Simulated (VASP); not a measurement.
B3As5, 8 atoms in the cell. Symmetry: F-43m, No. 216, cubic system. The conventional cell has a = 9.062 Å, b = 9.062 Å, c = 9.062 Å, α = 90.00°, β = 90.00°, γ = 90.00°. Within 2.6 Å of B (site symmetry -43m) lie 4 As at 1.95 Å. Within 4.9 Å of B (site symmetry -43m) lie 16 As at 3.76 to 3.92 Å and 10 B at 3.92 to 4.53 Å. Within 2.6 Å of B (site symmetry -43m) lie 4 As at 1.97 Å. Within 2.6 Å of As (site symmetry 3m) lie 2 B at 1.95 to 1.97 Å. As (site symmetry -43m) has 12 As at 3.76 Å and 14 B at 3.92 to 4.53 Å within 4.9 Å. The cell was generated, and may not be a known phase.

- Program: VASP 6.6.1
- Task: single point
- Functional: PBE
- Potentials or basis: VASP PAW PBE potentials, release 64 (B, As)
- Cutoff: 500 eV
- k mesh: 4 × 4 × 4
- Occupations: gaussian, width 0.2 eV
- Spin: no spin polarisation
- Dipole correction: no
- Further INCAR settings: ALGO = Normal; EDIFF = 1e-06; NBANDS = 27

Potentials or basis: VASP PAW PBE potentials, release 64 (B, As).

The run is started by

```console
$ cat potpaw_PBE.64/B/POTCAR potpaw_PBE.64/As/POTCAR > POTCAR
$ mpirun -np 1 vasp_std > vasp.out
```

Hardware: 1 thread of Intel Xeon 8481C, with other jobs on the host.

Task: Estimate the wall time of this run.

Result: Run time: 65 s on 1 thread of Intel Xeon 8481C, with other jobs on the host, peak memory 0.33 GiB. Counts: scf iterations 14, k points 8.
